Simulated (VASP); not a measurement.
# ZnS (P6_3mc) in VASP: single point with LDA

Aim: the single point of ZnS with LDA.

Everything below comes from runs of VASP 6.6.1. Logs are shortened: lines on timing, memory, paths and dates and some standing lists are left out, and cuts for length are marked.

**1. The cell of the first run**

Symmetry: P6_3mc, No. 186, hexagonal system. The conventional cell has a = 3.738 Å, b = 3.738 Å, c = 6.143 Å, α = 90.00°, β = 90.00°, γ = 120.00°. Within 3.0 Å of Zn (site symmetry 3m) lie 4 S at 2.29 to 2.30 Å. Within 3.0 Å of S (site symmetry 3m) lie 4 Zn at 2.29 to 2.30 Å.

**2. Single point, LDA**

INCAR

```
SYSTEM = ZnS
PREC = Accurate
ENCUT = 500
EDIFF = 1E-6
ISMEAR = 0
SIGMA = 0.01
LREAL = .FALSE.
LASPH = .TRUE.
NELM = 120
ALGO = Normal
ISIF = 2
LWAVE = .FALSE.
LCHARG = .TRUE.
LELF = .TRUE.
LVHAR = .TRUE.
NBANDS = 26
GGA_COMPAT = .FALSE.
```

KPOINTS

```
Automatic mesh
0
G
  9 9 4
  0 0 0
```

POSCAR

```
ZnS
1.0
    3.7382215812      0.0000000000      0.0000000000
   -1.8691107906      3.2373948543      0.0000000000
    0.0000000000      0.0000000000      6.1425377295
Zn S
2 2
Direct
    0.3333333333      0.6666666667      0.0005850281
    0.6666666667      0.3333333333      0.5005850281
    0.3333333333      0.6666666667      0.3744149719
    0.6666666667      0.3333333333      0.8744149719
```

Potentials or basis: VASP PAW LDA potentials, release 64 (Zn, S).

The run is started by

```console
cat potpaw_LDA.64/Zn/POTCAR potpaw_LDA.64/S/POTCAR > POTCAR
mpirun -np 1 vasp_std > vasp.out
```

OUTCAR:

```text
SYSTEM = ZnS
   PREC = Accurate
   ENCUT = 500
   EDIFF = 1E-6
   ISMEAR = 0
   LREAL = .FALSE.
   LASPH = .TRUE.
   NELM = 120
   ISIF = 2

 ion  position               nearest neighbor table
   1  0.333  0.667  0.001-   4 2.29   4 2.29   4 2.29   3 2.30
   2  0.667  0.333  0.501-   3 2.29   3 2.29   3 2.29   4 2.30
   3  0.333  0.667  0.374-   2 2.29   2 2.29   2 2.29   1 2.30
   4  0.667  0.333  0.874-   1 2.29   1 2.29   1 2.29   2 2.30

  LATTYP: Found a hexagonal cell.
 ALAT       =     3.7382215812
 C/A-ratio  =     1.6431711166

  Lattice vectors:

 A1 = (   3.7382215812,   0.0000000000,   0.0000000000)
 A2 = (  -1.8691107906,   3.2373948543,   0.0000000000)
 A3 = (   0.0000000000,   0.0000000000,   6.1425377295)

Analysis of symmetry for initial positions (statically):
=====================================================================
 Subroutine PRICEL returns:
 Original cell was already a primitive cell.

 Routine SETGRP: Setting up the symmetry group for a
 hexagonal supercell.

 Subroutine GETGRP returns: Found 12 space group operations
 (whereof  6 operations were pure point group operations)
 out of a pool of 24 trial point group operations.

The static configuration has the point symmetry C_3v.
 The point group associated with its full space group is C_6v.

Analysis of symmetry for dynamics (positions and initial velocities):
=====================================================================
 Subroutine PRICEL returns:
 Original cell was already a primitive cell.

 Routine SETGRP: Setting up the symmetry group for a
 hexagonal supercell.

 Subroutine GETGRP returns: Found 12 space group operations
 (whereof  6 operations were pure point group operations)
 out of a pool of 24 trial point group operations.

The dynamic configuration has the point symmetry C_3v.
 The point group associated with its full space group is C_6v.

 Subroutine INISYM returns: Found 12 space group operations
 (whereof  6 operations are pure point group operations),
 and found     1 'primitive' translations

----------------------------------------------------------------------------------------

                                     Primitive cell

  volume of cell :      74.3376

  direct lattice vectors                    reciprocal lattice vectors
     3.738221581  0.000000000  0.000000000     0.267506882  0.154445170  0.000000000
    -1.869110791  3.237394854  0.000000000     0.000000000  0.308890341  0.000000000
     0.000000000  0.000000000  6.142537729     0.000000000  0.000000000  0.162799163

  length of vectors
     3.738221581  3.738221581  6.142537729     0.308890341  0.308890341  0.162799163

  position of ions in fractional coordinates (direct lattice)
     0.333333333  0.666666667  0.000585028
     0.666666667  0.333333333  0.500585028
     0.333333333  0.666666667  0.374414972
     0.666666667  0.333333333  0.874414972

  ion indices of the primitive-cell ions
   primitive index   ion index
                 1           1
                 2           2
                 3           3
                 4           4

----------------------------------------------------------------------------------------

 KPOINTS: Automatic mesh

Automatic generation of k-mesh.
 Grid dimensions read from file:
 generate k-points for:    9    9    4

 Generating k-lattice:

  Cartesian coordinates                     Fractional coordinates (reciprocal lattice)
     0.029722987  0.017160574  0.000000000     0.111111111 -0.000000000  0.000000000
     0.000000000  0.034321149  0.000000000     0.000000000  0.111111111  0.000000000
     0.000000000  0.000000000  0.040699791     0.000000000  0.000000000  0.250000000

  Length of vectors
     0.034321149  0.034321149  0.040699791

  Shift w.r.t. Gamma in fractional coordinates (k-lattice)
     0.000000000  0.000000000  0.000000000

 Subroutine IBZKPT returns following result:
 ===========================================

 Found     36 irreducible k-points:

 Following reciprocal coordinates:
            Coordinates               Weight
  0.000000  0.000000  0.000000      1.000000
  0.111111  0.000000  0.000000      6.000000
  0.222222  0.000000  0.000000      6.000000
  0.333333  0.000000  0.000000      6.000000
  0.444444  0.000000  0.000000      6.000000
  0.111111  0.111111  0.000000      6.000000
[... 16 lines left out ...]
  0.333333  0.222222  0.250000     24.000000
  0.333333  0.333333  0.250000      4.000000
 [... further k-points ...]
   k-points           NKPTS =     36   k-points in BZ     NKDIM =     36   number of bands    NBANDS=     26
   number of dos      NEDOS =    301   number of ions     NIONS =      4
   total plane-waves  NPLWV =  37632
   dimension x,y,z NGX =    28 NGY =   28 NGZ =   48
   dimension x,y,z NGXF=    56 NGYF=   56 NGZF=   96
   ions per type =               2   2
   NGX,Y,Z   is equivalent  to a cutoff of  12.45, 12.45, 12.99 a.u.
   NGXF,Y,Z  is equivalent  to a cutoff of  24.90, 24.90, 25.98 a.u.
 SYSTEM =  ZnS
   PREC   = accura    normal or accurate (medium, high low for compatibility)
   ISTART =      0    job   : 0-new  1-cont  2-samecut
   ICHARG =      2    charge: 1-file 2-atom 10-const
   ISPIN  =      1    spin polarized calculation?
   LNONCOLLINEAR =      F non collinear calculations
   LSORBIT =      F    spin-orbit coupling
   LASPH  =      T    aspherical Exc in radial PAW
   ENCUT  =  500.0 eV  36.75 Ry    6.06 a.u.   6.82  6.82 11.20*2*pi/ulx,y,z
   NELM   =    120;   NELMIN=  2; NELMDL= -5     # of ELM steps
   EDIFF  = 0.1E-05   stopping-criterion for ELM
   LREAL  =      F    real-space projection
   EDIFFG = 0.1E-04   stopping-criterion for IOM
   NSW    =      0    number of steps for IOM
   IBRION =     -1    ionic relax: 0-MD 1-quasi-New 2-CG
   NFREE  =      0    steps in history (QN), initial steepest desc. (CG)
   ISIF   =      2    stress and relaxation
   ISYM   =      2    0-nonsym 1-usesym 2-fastsym
   POTIM  = 0.5000    time-step for ionic-motion
   TEBEG  =    0.0;   TEEND  =   0.0 temperature during run
   PSTRESS=    0.0 pullay stress
   NELECT =      36.0000    total number of electrons
   NUPDOWN=      -1.0000    fix difference up-down
   EMIN   =  10.00;   EMAX   =-10.00  energy-range for DOS
   EFERMI =   0.00;   METHOD = LEGACY
   ISMEAR =     0;   SIGMA  =   0.01  broadening in eV -4-tet -1-fermi 0-gaus
   EFERMI_NEDOS =   21; number of points for ismear=-14 and -15
   IALGO  =     38    algorithm
   IMIX   =      4    mixing-type and parameters
     AMIX     =   0.40;   BMIX     =  1.00
     AMIX_MAG =   1.60;   BMIX_MAG =  1.00
  volume/ion in A,a.u.               =      18.58       125.41
  Fermi-wavevector in a.u.,A,eV,Ry     =   1.285601  2.429433 22.487295  1.652770
  Thomas-Fermi vector in A             =   2.417725
   LORBIT       =      0    0 simple, 1 ext, 2 COOP (PROOUT), +10 PAW based schemes
   GGA     = CA    functional components
   LHFCALC =     F    Hartree Fock is set to
   AEXX    =    0.0000 exact exchange contribution
   IVDW    =     0    specifies the selected vdW correction
   LEPSILON=     F    determine dielectric tensor
   LRPA    =     F    only Hartree local field effects (RPA)
 non-spin polarized calculation
 Gauss-broadening in eV      SIGMA  =   0.01
  energy-cutoff  :      500.00
  volume of cell :       74.34
 maximum number of plane-waves:      1917
 NGX is ok and might be reduce to    28

 number of electron      35.9999978 magnetization

 Free energy of the ion-electron system (eV)
  ---------------------------------------------------
  ext. energy  EPLUGINS =         0.00000000
  ---------------------------------------------------
  free energy    TOTEN  =       -16.40247964 eV

  energy without entropy =      -16.40247964  energy(sigma->0) =      -16.40247964

 E-fermi :   2.6077     XC(G=0): -10.3091

 val. band max:        2.5322435679   @ k =   0.0000   0.0000   0.0000
 cond. band min:       4.7587023087   @ k =   0.0000   0.0000   0.0000
 fundamental gap:      2.2264587408
 Fermi energy:         2.6076698731

 k-point     1 :       0.0000    0.0000    0.0000
  band No.  band energies     occupation
      1     -11.0436      2.00000
      2      -9.9760      2.00000
      3      -4.2363      2.00000
      4      -4.2162      2.00000
      5      -4.2162      2.00000
      6      -4.1270      2.00000
[... 18 lines left out ...]
     25      10.1351      0.00000
     26      11.7990      0.00000

 k-point     2 :       0.1111    0.0000    0.0000
  band No.  band energies     occupation
      1     -10.9498      2.00000
      2      -9.9227      2.00000
      3      -4.2312      2.00000
      4      -4.2124      2.00000
      5      -4.1981      2.00000
      6      -4.1189      2.00000
[... 18 lines left out ...]
     25      10.5382      0.00000
     26      11.1730      0.00000

 k-point     3 :       0.2222    0.0000    0.0000
  band No.  band energies     occupation
      1     -10.6904      2.00000
      2      -9.7902      2.00000
      3      -4.2458      2.00000
      4      -4.1760      2.00000
      5      -4.1572      2.00000
      6      -4.0758      2.00000
[... 18 lines left out ...]
     25      10.7033      0.00000
     26      11.4102      0.00000

 k-point     4 :       0.3333    0.0000    0.0000
  band No.  band energies     occupation
      1     -10.3380      2.00000
      2      -9.6577      2.00000
      3      -4.2415      2.00000
      4      -4.1372      2.00000
      5      -4.1223      2.00000
      6      -3.9696      2.00000
[... 18 lines left out ...]
     25      11.1423      0.00000
     26      12.3170      0.00000
[... 496 lines left out ...]
      1     -10.0790      2.00000
      2      -9.6934      2.00000
      3      -4.1697      2.00000
      4      -4.1622      2.00000
      5      -4.0439      2.00000
      6      -4.0074      2.00000
[... 18 lines left out ...]
     25      10.7657      0.00000
     26      11.9768      0.00000

 k-point    23 :       0.3333    0.2222    0.2500
  band No.  band energies     occupation
      1      -9.8431      2.00000
      2      -9.6488      2.00000
      3      -4.1761      2.00000
      4      -4.0924      2.00000
      5      -4.0232      2.00000
      6      -3.9198      2.00000
[... 18 lines left out ...]
     25      11.7246      0.00000
     26      12.3445      0.00000

 k-point    24 :       0.3333    0.3333    0.2500
  band No.  band energies     occupation
      1      -9.6976      2.00000
      2      -9.6976      2.00000
      3      -4.1687      2.00000
      4      -4.0408      2.00000
      5      -4.0408      2.00000
      6      -3.9100      2.00000
[... 18 lines left out ...]
     25      12.4508      0.00000
     26      12.7959      0.00000

 [... further k-points ...]

------------------------ aborting loop because EDIFF is reached ----------------------------------------

  FORCE on cell =-STRESS in cart. coord.  units (eV):
  Direction    XX          YY          ZZ          XY          YZ          ZX
  --------------------------------------------------------------------------------------
  -------------------------------------------------------------------------------------
  Total        0.1053088      0.1053088      0.1096399      0.0000000      0.0000000      0.0000000
  in kB        2.2696900      2.2696900      2.3630383      0.0000000      0.0000000      0.0000000
  external PRESSURE =       2.3008061 kB  Pullay stress =       0.0000000 kB

 VOLUME and BASIS-vectors are now :
 -----------------------------------------------------------------------------
  energy-cutoff  :      500.00
  volume of cell :       74.34
      direct lattice vectors                 reciprocal lattice vectors
     3.738221581  0.000000000  0.000000000     0.267506882  0.154445170  0.000000000
    -1.869110791  3.237394854  0.000000000     0.000000000  0.308890341  0.000000000
     0.000000000  0.000000000  6.142537729     0.000000000  0.000000000  0.162799163

 POSITION                                       TOTAL-FORCE (eV/Angst)
 -----------------------------------------------------------------------------------
     -0.00000      2.15826      0.00359        -0.000000      0.000000      0.001001
      1.86911      1.07913      3.07486        -0.000000      0.000000      0.001001
     -0.00000      2.15826      2.29986        -0.000000     -0.000000     -0.001001
      1.86911      1.07913      5.37113         0.000000      0.000000     -0.001001
 -----------------------------------------------------------------------------------
    total drift:                               -0.000001     -0.000001      0.001072

  FREE ENERGIE OF THE ION-ELECTRON SYSTEM (eV)
  ---------------------------------------------------
  free  energy   TOTEN  =       -16.4024796366 eV

  energy  without entropy=      -16.4024796366  energy(sigma->0) =      -16.40247964
```

Wall time 48 s (1 thread of Intel Xeon (Emerald Rapids), shared host); peak memory 0.19 GiB.

What came out:

```yaml
Free_energy: -16.4025 eV
Pressure: 0.2 GPa
Band_gap_on_the_k_mesh: 2.23 eV
```
